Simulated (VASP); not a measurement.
Write the native input for VASP 6.6.1 that does the following.

| Property | Result |
| --- | --- |
| Task | single point |
| Functional | PBE |
| Potentials or basis | VASP PAW PBE potentials, release 64 (Si, Br) |
| Cutoff | 500 eV |
| k mesh | 3 × 3 × 3 |
| Occupations | gaussian, width 0.2 eV |
| Spin | no spin polarisation |
| Dipole correction | no |
| Further INCAR settings | ALGO = Normal; EDIFF = 1e-06; NBANDS = 28 |

The structure of SiBr5 lies in POSCAR:

```
SiBr5
1.0
    5.1170428551      0.0000000000      0.0000000000
    0.0000000000      5.1170428551      0.0000000000
    0.0000000000      0.0000000000      7.2968422498
Si Br
1 5
Direct
    0.0000000000      0.0000000000      0.5000000000
    0.0000000000      0.5000000000      0.3096212606
    0.5000000000      0.0000000000      0.3096212606
    0.0000000000      0.5000000000      0.6903787394
    0.5000000000      0.0000000000      0.6903787394
    0.5000000000      0.5000000000      0.0000000000
```

The cell was generated, and may not be a known phase.

One way to write it, as run:

INCAR

```
SYSTEM = SiBr5
  PREC = Accurate
  ENCUT = 500
  EDIFF = 1E-6
  ISMEAR = 0
  SIGMA = 0.2
  LREAL = .False.
  LASPH = .True.
  NELM = 120
  ALGO = Normal
  ISIF = 2
  LWAVE = .False.
  LCHARG = .False.
  GGA = PE
  NBANDS = 28
  GGA_COMPAT = .False.
```

KPOINTS

```
regular mesh
0
Gamma
  3 3 3
  0 0 0
```

Potentials or basis: VASP PAW PBE potentials, release 64 (Si, Br).

The run is started by

```console
$ cat potpaw_PBE.64/Si/POTCAR potpaw_PBE.64/Br/POTCAR > POTCAR
$ mpirun -np 1 vasp_std > vasp.out
```

It gave:

```
Pressure               : 0.0 GPa
Largest force          : 0.026 eV/Å
Band gap on the k mesh : zero (an odd number of electrons rules out a gap without spin polarisation)
```

Caveat: the k points lie up to 0.41 Å⁻¹ apart, too coarse for converged energies and pressures of a metal; an odd number of electrons without spin polarisation forces a metal; a magnetic or distorted state may lie lower.

Run time: 28 s on 1 thread of Intel Xeon 8481C, with other jobs on the host, peak memory 0.27 GiB.
